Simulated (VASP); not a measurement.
A run of VASP 6.6.1 is set up as follows.

INCAR

```
SYSTEM = Hf3H4
PREC = Accurate ; ENCUT = 500
EDIFF = 1E-6 ; ISMEAR = 0
SIGMA = 0.2 ; LREAL = .False.
LASPH = .True. ; NELM = 120
ALGO = Normal ; ISIF = 2
LWAVE = .False. ; LCHARG = .False.
GGA = PE ; NBANDS = 26
GGA_COMPAT = .False.
```

Contents of KPOINTS:

```
regular mesh
0
Gamma
  5 5 2
  0 0 0
```

Contents of POSCAR:

```
Hf3H4
1.0
    3.2721833995      0.0000000000      0.0000000000
   -1.6360916998      2.8337939498      0.0000000000
    0.0000000000      0.0000000000      9.2775492616
Hf H
3 4
Direct
    0.0000000000      0.0000000000      0.1849980924
    0.0000000000      0.0000000000      0.8150019076
    0.0000000000      0.0000000000      0.5000000000
    0.3333333333      0.6666666667      0.8726091439
    0.6666666667      0.3333333333      0.8726091439
    0.6666666667      0.3333333333      0.1273908561
    0.3333333333      0.6666666667      0.1273908561
```

Potentials or basis: VASP PAW PBE potentials, release 64 (Hf_pv, H).

Command:

```console
$ cat potpaw_PBE.64/Hf_pv/POTCAR potpaw_PBE.64/H/POTCAR > POTCAR
$ mpirun -np 1 vasp_std > vasp.out
```

Q: What does it give for the largest force?

A: 0.051 eV/Å.

Q: Estimate the band gap on the k mesh.

A: Zero (bands 17 and 18 overlap by 0.52 eV).

Stress tensor (GPa, compression positive):
```
-0.48  0.00  0.00
 0.00 -0.48  0.00
 0.00  0.00 -0.10
```

Caveat: the k points lie up to 0.44 Å⁻¹ apart, too coarse for converged energies and pressures of a metal; spin-orbit coupling is left out, which moves the levels of the heavy elements.

Timing: the PBE single point behind this (7 atoms in its input) took 43 s of wall time on one MPI rank of Intel Xeon 8481C. The host was shared with other jobs, which can slow a run.
